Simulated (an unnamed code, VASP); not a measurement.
## One calculation of TiSi2Ni, two programs

```
Ti Si Ni
1.0
    -3.81436    0.00006   -0.00054
    -0.00073    0.00001   -4.98778
     0.00032   -5.51354   -0.00021
Ti Si Ni
2 4 2
Direct
  0.50005 0.61391 0.91109
  0.99999 0.11393 0.08890
  0.00000 0.60561 0.23038
  0.00000 0.39632 0.65230
  0.49998 0.89630 0.34769
  0.50001 0.10561 0.76962
  0.49997 0.38415 0.39729
  0.00000 0.88417 0.60273
```

Change from the starting cell: cell x1, atoms moved at random (sigma 0.05 Å) and cell strained at random (1.5 %), then relaxed without symmetry.

Alike in both runs: functional PBE; k mesh 6 × 4 × 4; occupations gaussian, width 0.2 eV; no spin polarisation.

The unnamed code relaxed the structure, and its values are those at the end. VASP's run is a single point on that final structure, the one shown.

```csv
,VASP,unnamed code
version,VASP 6.6.1,unnamed code
potentials or method,"VASP PAW PBE potentials, release 64 (Ti_sv, Si, Ni), cutoff 600 eV","scalar-relativistic, plane waves, PAW"
valence electrons in the cell,60,76
```

```tsv
	VASP	unnamed code	unnamed code less VASP
gap on the k mesh at the Fermi level (eV)	none	none	-
pressure (GPa)	0.0	0.0	-0.02
rms of the force components (eV/Å)	0.004	0.001	-0.0026
```

A gap of «none» marks a metal or a gap that the smearing closes. With one functional, cell and mesh, what is left measures potentials, basis and numerics. VASP's potentials hold 60 valence electrons a cell and the unnamed code's 76, so a difference there can come from the potentials and not from the codes.

Run times:

|  | unnamed code | VASP |
| --- | --- | --- |
| wall time | 51 s | not given |
| run on | 4 threads | 1 core |
| processor | Arm Neoverse V1 | Intel Xeon 8259CL |
| launch command | `dft run input.yaml --threads 4 --pin off --max-ram 8192MiB --backend cpu --events-out ev --progress --plain --runs-dir out` | `mpirun -np 1 vasp_std > vasp.out` |

Each run was timed once on a host shared with other jobs, which can slow it. The unnamed code's time covers its whole relaxation, of 6 steps. The unnamed code was a development build.
